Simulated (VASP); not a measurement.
## HfSiW3: single point with PBE

The system is HfSiW3.

```
Hf Si W
1.0
     2.67723   -4.53695    0.00000
     2.67723    4.53695    0.00000
     0.00000    0.00000    4.95952
Hf Si W
1 1 3
Direct
  0.00000 0.00000 0.50000
  0.50000 0.50000 0.50000
  0.00000 0.50000 0.50000
  0.50000 0.00000 0.50000
  0.00000 0.00000 0.00000
```

The cell was generated, and may not be a known phase.

```yaml
Program: VASP 6.6.1
Task: single point
Functional: PBE
Potentials_or_basis: VASP PAW PBE potentials, release 64 (Hf_pv, Si, W_sv)
Cutoff: 500 eV
k_mesh: 4 × 4 × 3
Occupations: gaussian, width 0.2 eV
Spin: no spin polarisation
Dipole_correction: no
Further_INCAR_settings: ALGO = Normal; EDIFF = 1e-06; NBANDS = 36
```

| Item | Value |
| --- | --- |
| Pressure | 0.1 GPa |
| Band gap on the k mesh | zero (bands 28 and 29 overlap by 0.32 eV) |

Stress tensor (GPa, compression positive):
```
 0.41  0.00  0.00
 0.00 -0.06  0.00
 0.00  0.00  0.01
```

Levels at points of the mesh, in eV from the Fermi level:
```tsv
k point	band 24	band 25	band 26	band 27	band 28	band 29	band 30	band 31	band 32	band 33
(0.00, 0.00, 0.00)	-1.40	-0.82	-0.73	-0.52	-0.46	0.12	1.64	1.64	1.89	2.15
(0.50, 0.00, 0.00)	-1.26	-0.84	-0.58	-0.50	-0.23	0.00	0.03	0.55	0.98	1.30
(0.50, 0.50, 0.00)	-1.79	-1.76	-0.72	-0.49	-0.20	-0.02	0.43	0.61	2.03	2.20
```

Wall time 120 s on 1 thread of Intel(R) Xeon(R) Processor (Emerald Rapids), on a shared host, peak memory 0.25 GiB.

Caveat: the k points lie up to 0.42 Å⁻¹ apart; spin-orbit coupling is left out, which moves the levels of the heavy elements.
